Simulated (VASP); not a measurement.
## Re9C8 (an interface model): single point with PBEsol+D4

Re9C8 (an interface model):

```
Re C
1.0
     4.91374    0.00000    0.00000
    -2.45687    4.25542    0.00000
     0.00000    0.00000   29.32198
Re C
9 8
Direct
  0.66667 0.66667 0.37515
  0.33333 0.00000 0.37515
  0.00000 0.33333 0.37515
  0.32972 0.33333 0.44510
  0.00000 0.66305 0.44510
  0.67028 0.00361 0.44510
  0.66667 0.66667 0.51331
  0.33333 0.00000 0.51331
  0.00000 0.33333 0.53028
  0.16619 0.66534 0.59393
  0.16582 0.16715 0.59393
  0.66667 0.66667 0.59008
  0.66799 0.16751 0.59393
  0.33201 0.49952 0.59393
  0.33333 0.00000 0.59008
  0.83381 0.49916 0.59393
  0.83418 0.00133 0.59393
```

```
Program             : VASP 6.6.1
Task                : single point
Functional          : PBEsol
Dispersion          : D4
Potentials or basis : VASP PAW PBE potentials, release 64 (Re, C)
Cutoff              : 520 eV
k mesh              : 9 × 9 × 1
Occupations         : methfessel-paxton, width 0.1 eV
Spin                : no spin polarisation
```

The largest force is 0.381 eV/Å, the band gap on the k mesh is zero (an odd number of electrons rules out a gap without spin polarisation) and the dispersion energy per atom is -0.193 eV.

Forces on the atoms (eV/Å):
```
Re   0.000  0.000  0.280
Re   0.000  0.000  0.280
Re   0.000  0.000 -0.381
Re   0.018  0.000 -0.015
Re  -0.009  0.016 -0.015
Re  -0.009 -0.016 -0.015
Re   0.000  0.000 -0.142
Re   0.000  0.000 -0.142
Re   0.000  0.000 -0.104
C    0.005  0.038  0.021
C    0.030 -0.023  0.021
C    0.000  0.000  0.064
C   -0.035 -0.015  0.021
C    0.030  0.023  0.021
C    0.000  0.000  0.064
C   -0.035  0.015  0.021
C    0.005 -0.038  0.021
```

Levels at points of the mesh, in eV from the Fermi level:
| k point | band 46 | band 47 | band 48 | band 49 | band 50 | band 51 |
| --- | --- | --- | --- | --- | --- | --- |
| (0.00, 0.00, 0.00) | -1.07 | -0.22 | -0.22 | 0.30 | 0.43 | 0.43 |

Run time: 43 min on 1 thread of Intel(R) Xeon(R) Platinum 8488C (Sapphire Rapids) (shared host), peak memory 0.93 GiB.

Caveat: the PAW data sets were made with another functional, which shifts forces and pressure a little; spin-orbit coupling is left out, which moves the levels of the heavy elements.
